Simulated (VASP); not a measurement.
Here is a VASP 6.6.1 calculation.

The input POSCAR:

```
HfN
1.0
    0.0000000000      2.4548220000      2.7309894750
    2.4548220000      0.0000000000      2.7309894750
    2.4548220000      2.4548220000      0.0000000000
Hf N
1 1
Direct
    0.0000000000      0.0000000000      0.0000000000
    0.7500000000      0.7500000000      0.7500000000
```

File INCAR.step1:

```
ALGO = Normal ; EDIFF = 1E-4
ENCUT = 520 ; GGA = PE
ISMEAR = 0 ; LASPH = True
LCHARG = False ; LREAL = False
LWAVE = True ; NBANDS = 14
NELM = 80 ; PREC = Accurate
SIGMA = 0.15
```

INCAR.step2

```
ALGO = Normal ; EDIFF = 1E-6
ENCUT = 520 ; ISIF = 2
ISMEAR = 0 ; ISTART = 1
LASPH = True ; LCHARG = False
LMIXTAU = True ; LREAL = False
LWAVE = False ; METAGGA = R2SCAN
NBANDS = 14 ; NELM = 80
PREC = Accurate ; SIGMA = 0.15
```

The input KPOINTS:

```
k-points
0
Gamma
  16 16 16
```

Potentials or basis: VASP PAW PBE potentials, release 64 (Hf_pv, N).

Launch:

```sh
$ cat potpaw_PBE.64/Hf_pv/POTCAR potpaw_PBE.64/N/POTCAR > POTCAR
$ cp INCAR.step1 INCAR
$ mpirun -np 1 vasp_std > vasp.out
$ cp INCAR.step2 INCAR
$ mpirun -np 1 vasp_std > vasp.out
```

**Question.** Predict the pressure.

**Answer.** -20.5 GPa.

**Question.** Estimate the band gap on the k mesh.

**Answer.** Zero (an odd number of electrons rules out a gap without spin polarisation).

Stress tensor (GPa, compression positive):
```
-14.11   0.00   0.00
  0.00 -14.11   0.00
  0.00   0.00 -33.25
```

Caveat: the cell differs from its parent crystal (strain +0.1125 x Voigt [0, 0, 1, 0, 0, 0]); the stress differs along the axes, from -33 to -14 GPa; the PAW data sets were made with another functional, which shifts forces and pressure a little; spin-orbit coupling is left out, which moves the levels of the heavy elements; an odd number of electrons without spin polarisation forces a metal; a magnetic or distorted state may lie lower.

Cost: the r2SCAN single point behind this (2 atoms in its input) took 10 min of wall time on one MPI rank of Intel Xeon Platinum 8375C (Ice Lake). The host was shared with other jobs.
